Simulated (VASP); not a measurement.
SiB5, 6 atoms in the cell. It takes space group F-43m (No. 216, cubic). The conventional cell has a = 5.556 Å, b = 5.556 Å, c = 5.556 Å, α = 90.00°, β = 90.00°, γ = 90.00°. Si (site symmetry -43m) has 16 B at 2.31 to 2.41 Å within 3.1 Å. B (site symmetry -43m) has 12 B at 2.30 Å and 4 Si at 2.41 Å within 3.0 Å. Within 2.5 Å of B (site symmetry 3m) lie 9 B at 1.92 to 2.30 Å and 3 Si at 2.31 Å. 

| Quantity | Value |
| --- | --- |
| Program | VASP 6.6.1 |
| Task | single point |
| Functional | PBE |
| Potentials or basis | VASP PAW PBE potentials, release 64 (Si, B) |
| Cutoff | 500 eV |
| k mesh | 12 × 12 × 12 |
| Occupations | gaussian, width 0.1 eV |
| Spin | no spin polarisation |
| Dipole correction | no |
| Further INCAR settings | ALGO = Normal; EDIFF = 1e-06; NBANDS = 18 |

Potentials or basis: VASP PAW PBE potentials, release 64 (Si, B).

Run with:

```sh
$ cat potpaw_PBE.64/Si/POTCAR potpaw_PBE.64/B/POTCAR > POTCAR
$ mpirun -np 1 vasp_std > vasp.out
```

Hardware: 1 thread of Intel Xeon 8481C, on a shared host.

Question: How long does it take, and how much memory?

Answer: Run time: 59 s on 1 thread of Intel Xeon 8481C, on a shared host, peak memory 0.19 GiB. Counts: scf iterations 12, k points 72.
